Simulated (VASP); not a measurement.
A run of VASP 6.6.1 is set up as follows.

The input INCAR:

```
SYSTEM = AlCo
  PREC = Accurate
  ENCUT = 520
  EDIFF = 1E-6
  ISMEAR = 0
  SIGMA = 0.15
  LREAL = .FALSE.
  LASPH = .TRUE.
  NELM = 80
  ALGO = Fast
  ISIF = 2
  LWAVE = .FALSE.
  LCHARG = .FALSE.
  GGA = PE
  NBANDS = 27
```

KPOINTS

```
Automatic mesh
0
G
  21 21 7
  0 0 0
```

Contents of POSCAR:

```
AlCo
1.0
    0.0000000000     -2.8519024102      0.0000000000
    0.0000000000      0.0000000000     -2.8519024102
    9.5557072306      0.0000000000      0.0000000000
Al Co
3 3
Direct
    1.0000000000      1.0000000000      0.2238227021
    1.0000000000      1.0000000000      0.5222728682
    1.0000000000      1.0000000000      0.8207230343
    0.5000000000      0.5000000000      0.0745976190
    0.5000000000      0.5000000000      0.3730477851
    0.5000000000      0.5000000000      0.6714979512
```

Potentials or basis: VASP PAW PBE potentials, release 64 (Al, Co).

Run with:

```sh
$ cat potpaw_PBE.64/Al/POTCAR potpaw_PBE.64/Co/POTCAR > POTCAR
$ mpirun -np 1 vasp_std > vasp.out
```

Task: Estimate the pressure.

Result: -6.7 GPa.

Task: Estimate the largest force.

Result: 1.516 eV/Å.

Forces on the atoms (eV/Å):
```
Al  -0.720  0.000  0.000
Al  -0.176  0.000  0.000
Al   1.516  0.000  0.000
Co  -0.980  0.000  0.000
Co   0.108  0.000  0.000
Co   0.252  0.000  0.000
```

Caveat: the cell differs from its parent crystal (the distance across one plane changed); the cell stands under tension; the run has no spin polarisation; forces of over 1 eV/Å act on the atoms, so gaps and moduli don't describe the material at rest. Spin polarisation is off, so any magnetic state and its effect on volume and gap are missing.

Timing: the PBE single point behind this (6 atoms in its input) took 7.2 min of wall time on one MPI rank of AMD EPYC 9R45 (Zen 5). The host was shared with other jobs, which can slow a run.
